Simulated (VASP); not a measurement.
# WS2 (Cm) in VASP: a series of runs, part 2 of 2

VASP 6.6.1. The steps go on from the part before.

## Step 3: Single point, PBE+D3(BJ)

Contents of INCAR:

```
SYSTEM = WS2
PREC = Accurate
ENCUT = 520
EDIFF = 1E-6
ISMEAR = 0
SIGMA = 0.05
LREAL = .FALSE.
LASPH = .TRUE.
NELM = 100
ALGO = Normal
ISIF = 2
LWAVE = .FALSE.
LCHARG = .FALSE.
GGA = PE
IVDW = 12
NBANDS = 35
```

Contents of KPOINTS:

```
regular mesh
0
G
  12 12 4
  0 0 0
```

Contents of POSCAR:

```
WS2
1.0
    3.1542063626      0.0000000000      0.0000000000
   -1.5771031813      2.7316228388      0.0000000000
    0.0000000000      0.0000000000     12.1399047294
W S
2 4
Direct
    0.3333333333      0.6666666667      0.2500000000
    0.6666666667      0.3333333333      0.7500000000
    0.2121837232      0.6060918616      0.6438593301
    0.5455170565      0.2727585283      0.1438593301
    0.2121837232      0.6060918616      0.9032845699
    0.5455170565      0.2727585283      0.4032845699
```

Potentials or basis: VASP PAW PBE potentials, release 64 (W_sv, S).

Run with:

```console
$ cat potpaw_PBE.64/W_sv/POTCAR potpaw_PBE.64/S/POTCAR > POTCAR
$ mpirun -np 1 vasp_std > vasp.out
```

OUTCAR:

```text
SYSTEM = WS2
   PREC = Accurate
   ENCUT = 520
   EDIFF = 1E-6
   ISMEAR = 0
   LREAL = .FALSE.
   LASPH = .TRUE.
   NELM = 100
   ISIF = 2
   GGA = PE
   IVDW = 12
 IVDW          = 12

 ion  position               nearest neighbor table
   1  0.333  0.667  0.250-   4 2.12   4 2.12   6 2.51   6 2.51   4 2.51   6 2.84
   2  0.667  0.333  0.750-   3 1.97   5 2.38   3 2.39   3 2.39   5 2.74   5 2.74
   3  0.212  0.606  0.644-   2 1.97   2 2.39   2 2.39
   4  0.546  0.273  0.144-   1 2.12   1 2.12   1 2.51
   5  0.212  0.606  0.903-   2 2.38   2 2.74   2 2.74
   6  0.546  0.273  0.403-   1 2.51   1 2.51   1 2.84

  LATTYP: Found a hexagonal cell.
 ALAT       =     3.1542063626
 C/A-ratio  =     3.8487985039

  Lattice vectors:

 A1 = (   3.1542063626,   0.0000000000,   0.0000000000)
 A2 = (  -1.5771031813,   2.7316228388,   0.0000000000)
 A3 = (   0.0000000000,   0.0000000000,  12.1399047294)

Analysis of symmetry for initial positions (statically):
=====================================================================
 Subroutine PRICEL returns:
 Original cell was already a primitive cell.

 Routine SETGRP: Setting up the symmetry group for a
 hexagonal supercell.

 Subroutine GETGRP returns: Found  2 space group operations
[... 179 lines left out ...]

 k-point     1 :       0.0000    0.0000    0.0000
  band No.  band energies     occupation
      1     -66.8821      2.00000
      2     -66.8126      2.00000
      3     -31.3582      2.00000
      4     -31.2732      2.00000
      5     -31.1460      2.00000
      6     -31.0013      2.00000
[... 901 lines left out ...]
     34      12.4481      0.00000
     35      13.3256      0.00000

 [... further k-points ...]

------------------------ aborting loop because EDIFF is reached ----------------------------------------

 Edisp (eV)   -2.61353

 E8    (eV) :    -1.0990

  FORCE on cell =-STRESS in cart. coord.  units (eV):
  Direction    XX          YY          ZZ          XY          YZ          ZX
  --------------------------------------------------------------------------------------
  -------------------------------------------------------------------------------------
  Total      10.57690    10.29732    11.85540     0.24212    -5.44891    -9.43778
  in kB     162.01032   157.72790   181.59363     3.70869   -83.46297  -144.56210
  external pressure =      167.11 kB  Pullay stress =        0.00 kB

 VOLUME and BASIS-vectors are now :
 -----------------------------------------------------------------------------
  energy-cutoff  :      520.00
  volume of cell :      104.60
      direct lattice vectors                 reciprocal lattice vectors
     3.154206363  0.000000000  0.000000000     0.317036961  0.183041375  0.000000000
    -1.577103181  2.731622839  0.000000000     0.000000000  0.366082750  0.000000000
     0.000000000  0.000000000 12.139904729     0.000000000  0.000000000  0.082372969

 POSITION                                       TOTAL-FORCE (eV/Angst)
 -----------------------------------------------------------------------------------
     -0.00000      1.82108      3.03498        -5.348297     -3.087841      9.437715
      1.57710      0.91054      9.10493        -8.014037     -4.626906     10.875997
     -0.28660      1.65561      7.81639         6.916671      3.993342     -8.695284
      1.29051      0.74507      1.74644         4.001169      2.310076     -7.294609
     -0.28660      1.65561     10.96579         1.082506      0.624985     -2.173730
      1.29051      0.74507      4.89584         1.361987      0.786344     -2.150087
 -----------------------------------------------------------------------------------
    total drift:                               -0.000758     -0.000439      0.000278

  FREE ENERGIE OF THE ION-ELECTRON SYSTEM (eV)
  ---------------------------------------------------
  free  energy   TOTEN  =       -44.5650677827 eV

  energy  without entropy=      -44.5642838566  energy(sigma->0) =      -44.56467582
```

OSZICAR:

```text
N       E                     dE             d eps       ncg     rms          rms(c)
DAV:   1     0.520784113958E+03    0.52078E+03   -0.28519E+04 12552   0.149E+03
DAV:   2    -0.109653836446E+02   -0.53175E+03   -0.51411E+03 13077   0.413E+02
DAV:   3    -0.438316980122E+02   -0.32866E+02   -0.32177E+02 14286   0.984E+01
DAV:   4    -0.446321618248E+02   -0.80046E+00   -0.79613E+00 13865   0.160E+01
DAV:   5    -0.446476300272E+02   -0.15468E-01   -0.15458E-01 13978   0.237E+00    0.445E+01
DAV:   6    -0.425008635482E+02    0.21468E+01   -0.91139E+00 13132   0.194E+01    0.192E+01
DAV:   7    -0.426211163880E+02   -0.12025E+00   -0.78107E+00 12781   0.127E+01    0.920E+00
DAV:   8    -0.419452738758E+02    0.67584E+00   -0.14896E+00 12589   0.814E+00    0.335E+00
DAV:   9    -0.419677625209E+02   -0.22489E-01   -0.22455E-01 13830   0.223E+00    0.189E+00
DAV:  10    -0.419513574855E+02    0.16405E-01   -0.72142E-02 13274   0.148E+00    0.357E-01
DAV:  11    -0.419516138422E+02   -0.25636E-03   -0.63649E-03 13047   0.393E-01    0.177E-01
DAV:  12    -0.419515436704E+02    0.70172E-04   -0.96165E-04 13211   0.165E-01    0.824E-02
DAV:  13    -0.419515223821E+02    0.21288E-04   -0.28079E-04 13510   0.799E-02    0.582E-02
DAV:  14    -0.419515378911E+02   -0.15509E-04   -0.65735E-05 13418   0.401E-02    0.227E-02
DAV:  15    -0.419515388850E+02   -0.99387E-06   -0.99310E-06 11904   0.182E-02
   1 F= -.44565068E+02 E0= -.44564676E+02  d E =-.783926E-03
```

Run time: 4.9 min. Hardware: 1 thread of AMD EPYC 9R45 (Zen 5), shared host; peak memory 0.53 GiB.

Results:

| Item | Value |
| --- | --- |
| Free energy | -44.5651 eV |
| Pressure | 16.7 GPa |
| Largest force | 14.280 eV/Å |
| Band gap on the k mesh | zero (filled and empty bands touch) |
| Dispersion energy per atom | -0.436 eV |

Forces on the atoms (eV/Å):
```
W   -5.348 -3.088  9.438
W   -8.014 -4.627 10.876
S    6.917  3.993 -8.695
S    4.001  2.310 -7.295
S    1.083  0.625 -2.174
S    1.362  0.786 -2.150
```

Stress tensor (GPa, compression positive):
```
 16.20   0.37 -14.46
  0.37  15.77  -8.35
-14.46  -8.35  18.16
```

Caveat: the cell differs from its parent crystal (all S atoms moved +0.438 Å, as atom 3 towards its neighbour atom 2 (W) at 2.407 Å); the cell stands under pressure; spin-orbit coupling is left out, which moves the levels of the heavy elements; forces of over 1 eV/Å act on the atoms, so gaps and moduli don't describe the material at rest.
